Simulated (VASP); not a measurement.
The system is Lu2BiN2.

```
N Lu Bi
1.0
     0.00000    3.94426    0.00000
     3.94426    0.00000    0.00000
     1.97213    1.97213   -6.29805
N Lu Bi
2 2 1
Direct
  0.25000 0.75000 0.50000
  0.75000 0.25000 0.50000
  0.34400 0.34400 0.31200
  0.65600 0.65600 0.68800
  0.00000 0.00000 0.00000
```

* Program: VASP 6.6.1
* Task: relaxation of cell and atoms
* Functional: PBE
* Dispersion: D4
* Potentials or basis: VASP PAW PBE potentials, release 64 (N, Lu, Bi_d)
* Cutoff: 600 eV
* k mesh: 5 × 5 × 5
* Occupations: tetrahedron
* Spin: no spin polarisation

At the start: pressure -7.2 GPa; volume 19.60 Å³/atom.

Problem. Where does the relaxation end?

Solution. Over 28 steps the energy falls by 195.6 meV/atom and the volume is 18.64 Å³/atom (-4.9 %); space group I4/mmm (No. 139, to 0.1 Å) before and after.

The path:
```csv
step,energy change (eV),largest force (eV/Å),pressure (GPa),volume (Å³)
1,0.0000,2.2780,-7.23,97.98
2,-0.2350,0.0509,10.28,85.96
3,-0.3645,1.0179,2.75,90.12
4,-0.5415,0.7338,2.39,92.06
5,-0.8047,0.6488,1.71,97.94
6,-0.8022,0.1023,-4.94,103.89
7,-0.8564,0.2560,-1.81,100.90
8,-0.9136,0.3293,-1.12,98.20
9,-0.9215,0.5583,2.62,91.00
10,-0.9533,0.4857,0.57,94.65
11,-0.9538,0.5002,0.91,93.94
12,-0.9496,0.2084,-1.90,94.16
13,-0.9648,0.1722,-0.36,94.05
14,-0.9739,0.1386,0.09,93.27
15,-0.9753,0.0070,0.84,92.21
16,-0.9767,0.0630,0.49,92.65
17,-0.9749,0.1858,-0.77,93.55
18,-0.9775,0.0277,-0.10,92.97
19,-0.9775,0.0146,0.06,92.93
20,-0.9775,0.0191,0.19,92.94
21,-0.9775,0.0242,0.18,92.96
22,-0.9777,0.0222,-0.06,93.29
23,-0.9776,0.0225,-0.19,93.37
24,-0.9777,0.0227,-0.21,93.33
25,-0.9777,0.0225,-0.19,93.31
26,-0.9777,0.0227,-0.18,93.30
27,-0.9773,0.0516,0.31,92.90
28,-0.9778,0.0027,0.01,93.19
```

Final structure:
```cif
data_structure
_symmetry_space_group_name_H-M 'P 1'
_symmetry_Int_Tables_number 1
_cell_length_a 4.1077
_cell_length_b 4.1077
_cell_length_c 6.2402
_cell_angle_alpha 70.784
_cell_angle_beta 70.784
_cell_angle_gamma 90.000
_cell_volume 93.19
loop_
_atom_site_label
_atom_site_type_symbol
_atom_site_fract_x
_atom_site_fract_y
_atom_site_fract_z
_atom_site_occupancy
N1 N 0.25000 0.75000 0.50000 1
N2 N 0.75000 0.25000 0.50000 1
Lu1 Lu 0.32394 0.32394 0.35212 1
Lu2 Lu 0.67606 0.67606 0.64788 1
Bi1 Bi 0.00000 0.00000 0.00000 1
```

Caveat: tetrahedron occupations give inexact forces and stress in metals.

Run time: the PBE+D4 cell relaxation behind this (5 atoms in its input) took 75 min of wall time on one MPI rank of virtual AMD Turin. The command was `mpirun -np 1 vasp_std > vasp.out`. The host was shared with other jobs, which can slow a run.
